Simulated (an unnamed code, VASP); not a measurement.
Two plane-wave programs on Be16C

```
Be C
1.0
    -2.29000   -3.96640    0.00000
     3.43500   -1.98320    0.00000
     0.00000    0.00000    7.17686
Be C
16 1
Direct
  0.74998 0.49757 0.01543
  0.49548 0.34073 0.25626
  0.75033 0.50184 0.49307
  0.48115 0.32367 0.74243
  0.48085 0.00967 0.00763
  0.25033 0.83871 0.25580
  0.49542 0.99269 0.49342
  0.25034 0.79931 0.74188
  0.25041 0.53409 0.00828
  0.00500 0.34086 0.25627
  0.25033 0.49463 0.49419
  0.01989 0.32444 0.74217
  0.02023 0.00902 0.00791
  0.75031 0.83105 0.25630
  0.00501 0.99258 0.49341
  0.74988 0.83298 0.73319
  0.75099 0.16472 0.87457
```

Alike in both runs: functional PBE; k mesh 4 × 4 × 3; occupations gaussian, width 0.1 eV; no spin polarisation.

The unnamed code relaxed the structure, and its values are those at the end. VASP's run is a single point on that final structure, the one shown.

|  | VASP | unnamed code |
| --- | --- | --- |
| version | VASP 6.6.1 | unnamed code |
| potentials or method | VASP PAW PBE potentials, release 64 (Be, C) | scalar-relativistic, plane waves, PAW |
| plane-wave cutoff (eV) | 520 | 420 |
| valence electrons in the cell | 36 | 36 |

```tsv
	VASP	unnamed code	unnamed code less VASP
rms of the force components (eV/Å)	0.007	0.007	0.0000
```

The k mesh is coarse, so the values compare programs but aren't converged.

Time and hardware:

- unnamed code: 37 s of wall time on 1 thread of an Arm Neoverse V1, started by `dft run input.yaml --threads 1 --pin off --max-ram 3072MiB --backend cpu --events-out ev --progress --plain --runs-dir out`.

Each run was timed once on a host shared with other jobs, which can slow it. The unnamed code's time covers its whole relaxation, of 5 steps. The unnamed code was a development build.
